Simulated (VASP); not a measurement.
# Si14GeC16 (a cell with a defect) in VASP: further runs, part 2 of 4

VASP 6.6.1. The steps go on from the part before.

## 3. Single point, PBE

Input file INCAR:

```
ALGO = Normal ; EDIFF = 1E-6
ENCUT = 520 ; GGA = PE
GGA_COMPAT = False ; ISIF = 2
ISMEAR = -1 ; LASPH = True
LCHARG = False ; LREAL = Auto
LWAVE = False ; NBANDS = 88
NELECT = 136.0 ; NELM = 120
PREC = Accurate ; SIGMA = 0.01
```

Input file KPOINTS:

```
k-points
0
Gamma
  1 1 1
```

Input file POSCAR:

```
Si14GeC16
1.0
    6.1879230300      0.0000000560      0.0000000000
   -3.0939615635      5.3588985120      0.0000000000
    0.0000000000      0.0000000000     10.1287833600
Si Ge C
14 1 16
Direct
    0.3292095794      0.1752288125      0.9382507188
   -0.0011304473      0.0046041913      0.1880236922
    0.3346451553      0.6719660228      0.9393727112
    0.1478904948      0.8016781359      0.4390231277
    0.0076936299      0.4945646664      0.6843296684
    0.0050074084      0.4946444445      0.1880958035
    0.8293400351      0.1681269084      0.9394990921
    0.6928002626      0.3487201752      0.4410908566
    0.4980097153      0.0068866047      0.6881253544
    0.4909478332      0.0084457539      0.1898444618
    0.8355763850      0.6657285046      0.9392355442
    0.6389328443      0.8486419316      0.4235998332
    0.5197481170      0.5165812372      0.6916035826
    0.4933051513      0.4992509965      0.1882147739
   -0.0095180069     -0.0097879980      0.6850331761
    0.3393719107      0.1819405654      0.7448991601
    0.1691027554      0.3285162320      0.2162642462
   -0.1049544148     -0.1461628881      0.5068015256
   -0.0072228388     -0.0040420783     -0.0030416569
    0.3428799585      0.6765663122      0.7493455494
    0.1584428564      0.8285422789      0.2507381963
    0.0139408588      0.4836251960      0.5061436186
    0.0006339163      0.5012525590     -0.0004285920
    0.8230355749      0.1672100028      0.7517915051
    0.6712735836      0.3416725163      0.2520446658
    0.4800562927      0.0144384546      0.4971023773
    0.4932045403      0.0081577735      0.0000758326
    0.8399613742      0.6526983353      0.7616468534
    0.6556288257      0.8405808862      0.2425984891
    0.6364800881      0.5975751131      0.5149938850
    0.5060434100      0.5088956550     -0.0014035387
```

Potentials or basis: VASP PAW PBE potentials, release 64 (Si, Ge_d, C).

The run is started by

```sh
cat potpaw_PBE.64/Si/POTCAR potpaw_PBE.64/Ge_d/POTCAR potpaw_PBE.64/C/POTCAR > POTCAR
mpirun -np 1 vasp_gam > vasp.out
```

OUTCAR:

```text
EDIFF = 1E-6
   ENCUT = 520
   GGA = PE
   ISIF = 2
   ISMEAR = -1
   LASPH = True
   LREAL = Auto
   NELECT = 136.0
   NELM = 120
   PREC = Accurate

 ion  position               nearest neighbor table
   1  0.329  0.175  0.938-  27 1.88  31 1.89  19 1.90  16 1.96   3 3.06  14 3.07   7 3.07  11 3.09
                             2 3.09  10 3.10  13 3.10  11 3.10   9 3.11   7 3.12   3 3.13
   2  0.999  0.005  0.188-  17 1.76  21 1.91  29 1.92  19 1.94   6 3.01  10 3.03  14 3.06  12 3.07
                             7 3.09   1 3.09  11 3.11  14 3.13
   3  0.335  0.672  0.939-  31 1.89  23 1.89  27 1.90  20 1.93   1 3.06   7 3.07  11 3.07   6 3.08
                            14 3.08  13 3.10  10 3.11   9 3.11  11 3.12   7 3.12   5 3.12   1 3.13
   4  0.148  0.802  0.439-  22 1.84  18 1.88  26 1.90  21 1.91   8 2.81  12 2.91   5 2.98   6 3.03
                            10 3.13
   5  0.008  0.495  0.684-  22 1.81  24 1.89  28 1.91  20 1.92   4 2.98   8 2.99   9 3.09  13 3.09
                            13 3.10   9 3.10   7 3.12   3 3.12
   6  0.005  0.495  0.188-  17 1.79  21 1.90  25 1.90  23 1.91  14 3.01   2 3.01   4 3.03   8 3.06
                             7 3.07   3 3.08  10 3.10  10 3.10  11 3.11
   7  0.829  0.168  0.939-  23 1.89  19 1.89  24 1.90  27 1.90  11 3.06   3 3.07   6 3.07   1 3.07
                             2 3.09   9 3.10   1 3.12  10 3.12   3 3.12   5 3.12  11 3.13
   8  0.693  0.349  0.441-  22 1.85  30 1.89  26 1.90  25 1.92   4 2.81  12 2.95   5 2.99   6 3.06
                             9 3.10  13 3.13  10 3.14
   9  0.498  0.007  0.688-  24 1.86  20 1.88  16 1.88  26 1.94   5 3.09  13 3.09  13 3.10   7 3.10
                             8 3.10   5 3.10   1 3.11   3 3.11  12 3.12
  10  0.491  0.008  0.190-  29 1.86  21 1.89  25 1.90  27 1.92  12 2.89  14 3.03   2 3.03   6 3.10
                             1 3.10   6 3.10   3 3.11   7 3.12   4 3.13   8 3.14
  11  0.836  0.666  0.939-  28 1.80  19 1.86  31 1.87  23 1.87  13 3.03   7 3.06   3 3.07   1 3.09
                             1 3.10   2 3.11   6 3.11  14 3.12   3 3.12   7 3.13
  12  0.639  0.849  0.424-  18 1.78  30 1.80  29 1.84  26 1.89  10 2.89   4 2.91   8 2.95  14 3.04
                             2 3.07   9 3.12
  13  0.520  0.517  0.692-  28 1.86  16 1.87  20 1.90  30 1.90  15 2.92  11 3.03   9 3.09   5 3.09
                             1 3.10   5 3.10   9 3.10   3 3.10   8 3.13
  14  0.493  0.499  0.188-  17 1.76  29 1.91  25 1.91  31 1.92   6 3.01  10 3.03  12 3.04   2 3.06
                             1 3.07   3 3.08  11 3.12   2 3.13
  15  0.990  0.990  0.685-  18 1.95  24 1.97  16 1.97  28 1.97  13 2.92
  16  0.339  0.182  0.745-  13 1.87   9 1.88   1 1.96  15 1.97
  17  0.169  0.329  0.216-   2 1.76  14 1.76   6 1.79
  18  0.895  0.854  0.507-  30 1.60  12 1.78   4 1.88  15 1.95
  19  0.993  0.996  0.997-  11 1.86   7 1.89   1 1.90   2 1.94
  20  0.343  0.677  0.749-   9 1.88  13 1.90   5 1.92   3 1.93
  21  0.158  0.829  0.251-  10 1.89   6 1.90   2 1.91   4 1.91
  22  0.014  0.484  0.506-   5 1.81   4 1.84   8 1.85
  23  0.001  0.501  1.000-  11 1.87   7 1.89   3 1.89   6 1.91
  24  0.823  0.167  0.752-   9 1.86   5 1.89   7 1.90  15 1.97
  25  0.671  0.342  0.252-  10 1.90   6 1.90  14 1.91   8 1.92
  26  0.480  0.014  0.497-  12 1.89   4 1.90   8 1.90   9 1.94
  27  0.493  0.008  0.000-   1 1.88   7 1.90   3 1.90  10 1.92
  28  0.840  0.653  0.762-  11 1.80  13 1.86   5 1.91  15 1.97
  29  0.656  0.841  0.243-  12 1.84  10 1.86  14 1.91   2 1.92
  30  0.636  0.598  0.515-  18 1.60  12 1.80   8 1.89  13 1.90
  31  0.506  0.509  0.999-  11 1.87   3 1.89   1 1.89  14 1.92

  LATTYP: Found a hexagonal cell.
 ALAT       =     6.1879230300
 C/A-ratio  =     1.6368631786

  Lattice vectors:

 A1 = (   6.1879230300,   0.0000000560,   0.0000000000)
 A2 = (  -3.0939615635,   5.3588985120,   0.0000000000)
 A3 = (   0.0000000000,   0.0000000000,  10.1287833600)

Analysis of symmetry for initial positions (statically):
=====================================================================
 Subroutine PRICEL returns:
 Original cell was already a primitive cell.

 Routine SETGRP: Setting up the symmetry group for a
[... 146 lines left out ...]
   ISTART =      0    job   : 0-new  1-cont  2-samecut
   ICHARG =      2    charge: 1-file 2-atom 10-const
   ISPIN  =      1    spin polarized calculation?
   LNONCOLLINEAR =      F non collinear calculations
   LSORBIT =      F    spin-orbit coupling
   LASPH  =      T    aspherical Exc in radial PAW
   ENCUT  =  520.0 eV  38.22 Ry    6.18 a.u.  11.51 11.51 18.83*2*pi/ulx,y,z
   NELM   =    120;   NELMIN=  2; NELMDL= -5     # of ELM steps
   EDIFF  = 0.1E-05   stopping-criterion for ELM
   LREAL  =      T    real-space projection
   EDIFFG = 0.1E-04   stopping-criterion for IOM
   NSW    =      0    number of steps for IOM
   IBRION =     -1    ionic relax: 0-MD 1-quasi-New 2-CG
   NFREE  =      0    steps in history (QN), initial steepest desc. (CG)
   ISIF   =      2    stress and relaxation
   ISYM   =      2    0-nonsym 1-usesym 2-fastsym
   POTIM  = 0.5000    time-step for ionic-motion
   TEBEG  =    0.0;   TEEND  =   0.0 temperature during run
   PSTRESS=    0.0 pullay stress
   NELECT =     136.0000    total number of electrons
   NUPDOWN=      -1.0000    fix difference up-down
   EMIN   =  10.00;   EMAX   =-10.00  energy-range for DOS
   EFERMI =   0.00;   METHOD = LEGACY
   ISMEAR =    -1;   SIGMA  =   0.01  broadening in eV -4-tet -1-fermi 0-gaus
   EFERMI_NEDOS =   21; number of points for ismear=-14 and -15
   IALGO  =     38    algorithm
   IMIX   =      4    mixing-type and parameters
     AMIX     =   0.40;   BMIX     =  1.00
     AMIX_MAG =   1.60;   BMIX_MAG =  1.00
  volume/ion in A,a.u.               =      10.83        73.12
  Fermi-wavevector in a.u.,A,eV,Ry     =   1.211142  2.288727 19.957924  1.466866
  Thomas-Fermi vector in A             =   2.346667
   LORBIT       =      0    0 simple, 1 ext, 2 COOP (PROOUT), +10 PAW based schemes
   GGA     = PE    functional components
   LHFCALC =     F    Hartree Fock is set to
   AEXX    =    0.0000 exact exchange contribution
   IVDW    =     0    specifies the selected vdW correction
   LEPSILON=     F    determine dielectric tensor
   LRPA    =     F    only Hartree local field effects (RPA)
 non-spin polarized calculation
  energy-cutoff  :      520.00
  volume of cell :      335.88
 maximum number of plane-waves:      4519
 NGX is ok and might be reduce to    48
   NGX = 23   NGY = 23   NGZ = 37

 number of electron     135.9999997 magnetization

 Free energy of the ion-electron system (eV)
  ---------------------------------------------------
  ext. energy  EPLUGINS =         0.00000000
  ---------------------------------------------------
  free energy    TOTEN  =      -193.08789442 eV

  energy without entropy =     -193.08789442  energy(sigma->0) =     -193.08789442

 E-fermi :   8.9368     XC(G=0): -11.1237

 val. band max:        8.6446619877   @ k =   0.0000   0.0000   0.0000
 cond. band min:       9.4461000879   @ k =   0.0000   0.0000   0.0000
 fundamental gap:      0.8014381002
 Fermi energy:         8.9368164657

 k-point     1 :       0.0000    0.0000    0.0000
  band No.  band energies     occupation
      1     -16.6227      2.00000
      2     -16.6136      2.00000
      3     -16.5996      2.00000
      4     -16.5656      2.00000
      5     -16.5327      2.00000
      6      -8.1470      2.00000
[... 72 lines left out ...]
     79      12.1894      0.00000
     80      12.3263      0.00000
 [bands above 80 left out]

------------------------ aborting loop because EDIFF is reached ----------------------------------------

  FORCE on cell =-STRESS in cart. coord.  units (eV):
  Direction    XX          YY          ZZ          XY          YZ          ZX
  --------------------------------------------------------------------------------------
  -------------------------------------------------------------------------------------
  Total       43.2033705     39.9353782     25.3112631     -3.1762736      0.4037084      2.0652631
  in kB      206.0869502    190.4981069    120.7387516    -15.1513303      1.9257533      9.8516336
  external PRESSURE =     172.4412696 kB  Pullay stress =       0.0000000 kB

 VOLUME and BASIS-vectors are now :
 -----------------------------------------------------------------------------
  energy-cutoff  :      520.00
  volume of cell :      335.88
      direct lattice vectors                 reciprocal lattice vectors
     6.187923030  0.000000056  0.000000000     0.161605112  0.093302757  0.000000000
    -3.093961564  5.358898512  0.000000000    -0.000000002  0.186605511  0.000000000
     0.000000000  0.000000000 10.128783360     0.000000000  0.000000000  0.098728541

 POSITION                                       TOTAL-FORCE (eV/Angst)
 -----------------------------------------------------------------------------------
      1.49497      0.93903      9.50334         0.000018      0.000105      0.001325
      6.16668      0.02467      1.90445        -0.001347     -0.003869      0.001962
     -0.00828      3.60100      9.51470         0.002255      0.000588      0.007627
     -1.56523      4.29611      4.44677        -0.012226      0.005326     -0.000559
     -1.48256      2.65032      6.93143         0.001406      0.003918      0.012169
     -1.49943      2.65075      1.90518         0.000998      0.001084     -0.003234
[... 23 lines left out ...]
      2.08962      3.20234      5.21626        -0.004605     -0.009996     -0.002509
      1.55685      2.72712     10.11457         0.008637      0.004584      0.001445
 -----------------------------------------------------------------------------------
    total drift:                                0.019034     -0.011522      0.010594

  FREE ENERGIE OF THE ION-ELECTRON SYSTEM (eV)
  ---------------------------------------------------
  free  energy   TOTEN  =      -193.0878944246 eV

  energy  without entropy=     -193.0878944246  energy(sigma->0) =     -193.08789442
```

Wall time 92 s (1 thread of Intel Xeon 8481C, shared host); peak memory 0.4 GiB.

What came out:

```yaml
Free_energy: -193.0879 eV
Largest_force: 0.030 eV/Å
```

Forces on the atoms (eV/Å):
```
Si   0.000  0.000  0.001
Si  -0.001 -0.004  0.002
Si   0.002  0.001  0.008
Si  -0.012  0.005 -0.001
Si   0.001  0.004  0.012
Si   0.001  0.001 -0.003
Si  -0.003  0.000  0.008
Si  -0.001 -0.002  0.000
Si   0.002 -0.003  0.012
Si  -0.004  0.003 -0.009
Si  -0.004  0.001  0.008
Si   0.017  0.001 -0.002
Si  -0.001  0.000  0.003
Si   0.004 -0.001 -0.001
Ge  -0.001 -0.004 -0.014
C   -0.015 -0.004 -0.009
C   -0.003  0.005  0.004
C    0.004  0.018  0.024
C    0.004 -0.006  0.000
C   -0.008 -0.003 -0.013
C    0.007 -0.001  0.005
C    0.010 -0.003 -0.007
C   -0.008 -0.004  0.000
C    0.014  0.001 -0.014
C   -0.004 -0.001 -0.002
C   -0.012  0.004 -0.009
C   -0.002  0.005 -0.006
C    0.006 -0.004  0.002
C    0.003 -0.002  0.004
C   -0.005 -0.010 -0.003
C    0.009  0.005  0.001
```

Caveat: the k points lie up to 1.17 Å⁻¹ apart, too coarse for converged energies, forces and pressures; the cell carries a net charge on a neutralising background, which shifts energy and pressure; the cell is charged against a uniform background, so pressure and absolute levels hang on convention.

## 4. Single point, PBE

Input file INCAR:

```
PREC     = Accurate       # precision mode
ENCUT    = 520            # plane-wave cutoff, eV
EDIFF    = 1E-6           # SCF threshold, eV
ISMEAR   = -1             # smearing method
SIGMA    = 0.01           # smearing width, eV
LREAL    = Auto         
LASPH    = T              # aspherical terms in the spheres
NELM     = 120            # most SCF steps
ALGO     = Normal         # electronic algorithm
ISIF     = 2              # what is computed and relaxed
LWAVE    = F              # write WAVECAR
LCHARG   = T              # write CHGCAR
GGA      = PE             # functional
LELF     = T              # ELF
LVHAR    = T            
NELECT   = 136.0        
NBANDS   = 88             # bands
GGA_COMPAT= F
```

Input file KPOINTS:

```
Automatic mesh
0
Gamma
  1 1 1
```

Input file POSCAR:

```
Si14GeC16
1.0
    6.1879230300      0.0000000600      0.0000000000
   -3.0939615600      5.3588985100      0.0000000000
    0.0000000000      0.0000000000     10.1287833600
Si Ge C
14 1 16
Direct
    0.3113036475      0.1714219778      0.9265472137
   -0.0037165541     -0.0024951023      0.2467540188
    0.3427075807      0.6821694743      0.9443518200
    0.1750080804      0.8171302333      0.4292711025
    0.0472496549      0.5374731378      0.6863552860
    0.0095119343      0.4936092733      0.1861066560
    0.8268298068      0.1834257448      0.9377532979
    0.6804336718      0.3413727571      0.4387211022
    0.4949174512      0.0319522697      0.6827046995
    0.4973362794      0.0071147028      0.1860753590
    0.8334822304      0.6697060867      0.9403822415
    0.6431512513      0.8170468154      0.4295773584
    0.5298939376      0.5214776811      0.6922236117
    0.4870243913      0.4901988657      0.1827008175
    0.1589007888      0.2548473325      0.5484452379
    0.3150635296      0.1897576487      0.7235518561
    0.1622511392      0.3179569434      0.2138394043
   -0.0226274918     -0.0448338401      0.4400767438
   -0.0222415335      0.0004308724     -0.0522373696
    0.3803768121      0.7086627914      0.7521096788
    0.1752682266      0.8268555527      0.2479903964
    0.0166267160      0.4971838884      0.5098726882
    0.0077638620      0.5154266300      0.0047640470
    0.7845805225      0.2760567214      0.7682067750
    0.6761891932      0.3447465848      0.2516560883
    0.5011323403      0.0036714578      0.4963443112
    0.4916850285      0.0156970636      0.0006963324
    0.8027656619      0.5458575016      0.7713166253
    0.6422404548      0.8255075093      0.2453297609
    0.5220455760      0.5087179695      0.5109391539
    0.5013698936      0.5034792066     -0.0040081813
```

The run is started by

```sh
cat potpaw_PBE.64/Si/POTCAR potpaw_PBE.64/Ge_d/POTCAR potpaw_PBE.64/C/POTCAR > POTCAR
mpirun -np 1 vasp_gam > vasp.out
```

Wall time 77 s (1 thread of Intel Xeon (Emerald Rapids), shared host); peak memory 0.4 GiB.

Results (log left out):

```yaml
Free_energy: -192.2449 eV
Largest_force: 0.885 eV/Å
```

Forces in eV/Å, atoms in the order of the input:
```
Si  -0.088  0.025 -0.054
Si   0.052  0.026  0.681
Si  -0.024  0.009  0.044
Si   0.184 -0.161  0.053
Si  -0.133  0.045  0.207
Si   0.025 -0.017 -0.046
Si  -0.015  0.019 -0.028
Si  -0.009 -0.091  0.073
Si  -0.066  0.060 -0.015
Si   0.039  0.001 -0.001
Si  -0.062  0.092  0.023
Si   0.078 -0.162  0.089
Si  -0.030  0.050  0.018
Si   0.009  0.010  0.011
Ge   0.196  0.424 -0.751
C   -0.103  0.130 -0.184
C    0.026  0.009 -0.017
C    0.153 -0.124 -0.272
C   -0.072  0.042 -0.329
C   -0.061  0.019 -0.001
C    0.125 -0.058  0.066
C    0.210 -0.228  0.174
C   -0.067  0.022 -0.012
C   -0.064  0.063  0.017
C    0.022  0.019  0.023
C    0.109 -0.100  0.066
C   -0.020  0.035 -0.009
C   -0.133  0.118  0.055
C   -0.007  0.005  0.070
C   -0.277 -0.305  0.010
C    0.003  0.021  0.037
```

Levels at points of the mesh, in eV from the Fermi level:
```tsv
k point	band 66	band 67	band 68	band 69	band 70	band 71
(0.00, 0.00, 0.00)	-1.48	-1.30	-0.24	0.25	1.06	1.16
```

Caveat: the k points lie up to 1.17 Å⁻¹ apart, too coarse for converged energies, forces and pressures; the cell carries a net charge on a neutralising background, which shifts energy and pressure; the cell is charged against a uniform background, so pressure and absolute levels hang on convention.

(Part 2 of 4 ends here.)
